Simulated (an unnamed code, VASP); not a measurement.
**FeO: VASP beside the unnamed code**

File INCAR:

```
PREC = Accurate
ENCUT = 600
EDIFF = 1E-6
ISMEAR = 0
SIGMA = 0.05
LREAL = False
LASPH = True
NELM = 200
ALGO = Normal
ISIF = 2
LWAVE = False
LCHARG = False
LNONCOLLINEAR = True
MAGMOM = 0 0 3.92 0 0 0.69
LORBIT = 11
LSORBIT = True
GGA_COMPAT = False
LORBMOM = True
LMAXMIX = 4
LDAU = True
LDAUTYPE = 2
LDAUL = 2 -1
LDAUU = 5 0
LDAUJ = 0 0
LDAUPRINT = 1
GGA = PE
NBANDS = 26
```

The input KPOINTS:

```
Automatic mesh
0
Gamma
  8 8 8
```

File POSCAR:

```
FeO
1.0
    1.5176821100      0.8762341800      2.5157945800
   -1.5176821100      0.8762341800      2.5157945800
    0.0000000000     -1.7524683500      2.5157945800
Fe O
1 1
Direct
    0.0000000000      0.0000000000      0.0000000000
    0.5000000000      0.5000000000      0.5000000000
```

Input for the unnamed code:

```yaml
crystal:
  lattice:
    - [1.51768211, 0.87623418, 2.51579458]
    - [-1.51768211, 0.87623418, 2.51579458]
    - [0.0, -1.75246835, 2.51579458]
  atoms:
    - { symbol: Fe, position: [0.0, 0.0, 0.0], spin: 5.0, spin_axis: [0.0, 0.0, 1.0] }
    - { symbol: O, position: [0.5, 0.5, 0.5] }
basis:
  ecutwfc: 420
  ecutrho_ratio: 4
kpoints:
  mp_grid: { grid: [8, 8, 8] }
hamiltonian:
  xc: pbe
  hubbard:
    sites:
      - { site: 0, l: d, u_eff: 5.0, starting_ns: [{ occupation_matrix: s0 }] }
    occupation_matrices:
      s0:
        spinor_matrix:
          - [[0.97, 0.0], [0.0, 0.0], [0.0, 0.0], [0.0, 0.0], [0.0, 0.0], [0.0, 0.0], [0.0, 0.0], [0.0, 0.0], [0.0, 0.0], [0.0, 0.0]]
          - [[0.0, 0.0], [0.97, 0.0], [0.0, 0.0], [0.0, 0.0], [0.0, 0.0], [0.0, 0.0], [0.0, 0.0], [0.0, 0.0], [0.0, 0.0], [0.0, 0.0]]
          - [[0.0, 0.0], [0.0, 0.0], [0.97, 0.0], [0.0, 0.0], [0.0, 0.0], [0.0, 0.0], [0.0, 0.0], [0.0, 0.0], [0.0, 0.0], [0.0, 0.0]]
          - [[0.0, 0.0], [0.0, 0.0], [0.0, 0.0], [0.97, 0.0], [0.0, 0.0], [0.0, 0.0], [0.0, 0.0], [0.0, 0.0], [0.0, 0.0], [0.0, 0.0]]
          - [[0.0, 0.0], [0.0, 0.0], [0.0, 0.0], [0.0, 0.0], [0.97, 0.0], [0.0, 0.0], [0.0, 0.0], [0.0, 0.0], [0.0, 0.0], [0.0, 0.0]]
          - [[0.0, 0.0], [0.0, 0.0], [0.0, 0.0], [0.0, 0.0], [0.0, 0.0], [0.02, 0.0], [0.0, 0.0], [0.0, 0.0], [0.0, 0.0], [0.0, 0.0]]
          - [[0.0, 0.0], [0.0, 0.0], [0.0, 0.0], [0.0, 0.0], [0.0, 0.0], [0.0, 0.0], [0.02, 0.0], [0.0, 0.0], [0.0, 0.0], [0.0, 0.0]]
          - [[0.0, 0.0], [0.0, 0.0], [0.0, 0.0], [0.0, 0.0], [0.0, 0.0], [0.0, 0.0], [0.0, 0.0], [0.02, 0.0], [0.0, 0.0], [0.0, 0.0]]
          - [[0.0, 0.0], [0.0, 0.0], [0.0, 0.0], [0.0, 0.0], [0.0, 0.0], [0.0, 0.0], [0.0, 0.0], [0.0, 0.0], [0.02, 0.0], [0.0, 0.0]]
          - [[0.0, 0.0], [0.0, 0.0], [0.0, 0.0], [0.0, 0.0], [0.0, 0.0], [0.0, 0.0], [0.0, 0.0], [0.0, 0.0], [0.0, 0.0], [0.02, 0.0]]
    ns_hold: { iters: 12 }
scf:
  occupations: { method: gaussian, width: 0.05 }
  lower_state_search: "off"
  max_iter: 150
output:
  forces: true
  stress: true
  eigenvalues: true
  populations: true
  hubbard: { sites: [{ site: 0, l: d }] }
magnetization:
  noncollinear: true
  spin_orbit: true
```

Alike in both runs: task single point; functional PBE; k mesh 8 × 8 × 8; occupations gaussian, width 0.05 eV; non-collinear spin, spin-orbit coupling; Hubbard terms Fe d U = 5.0 eV.

|  | VASP | unnamed code |
| --- | --- | --- |
| version | VASP 6.6.1 | unnamed code |
| potentials or method | VASP PAW PBE potentials, release 64 (Fe, O) | plane waves, PAW |
| plane-wave cutoff (eV) | 600 | 420 |
| valence electrons in the cell | 14 | 22 |

VASP gave:

```
pressure (GPa)                                                : 7.4
traceless stress, the component that is largest in VASP (GPa) : -0.99
net moment per atom (μB)                                      : 2.00
```

Estimate the unnamed code's values.

pressure (GPa): 3.3; traceless stress, the component that is largest in VASP (GPa): -0.65; net moment per atom (μB): 2.00.

The programs project onto different local orbitals, so the same U acts differently, and such runs can settle in different states. VASP's potentials hold 14 valence electrons a cell and the unnamed code's 22, so a difference there can come from the potentials and not from the codes. The unnamed code's warnings: filled band counts differ across k points, negative dielectric reading, stress scf threshold loose.

Time and hardware:

- unnamed code: 33 s of wall time on 2 threads of an Arm Neoverse V2, started by `dft run input.yaml --threads 2 --pin off --max-ram 3072MiB --backend cpu --events-out ev --progress --plain --runs-dir out`.

Each time is that of a single run on a host shared with other jobs, which can slow it. A run may also have computed things that aren't shown. The unnamed code was a development build.
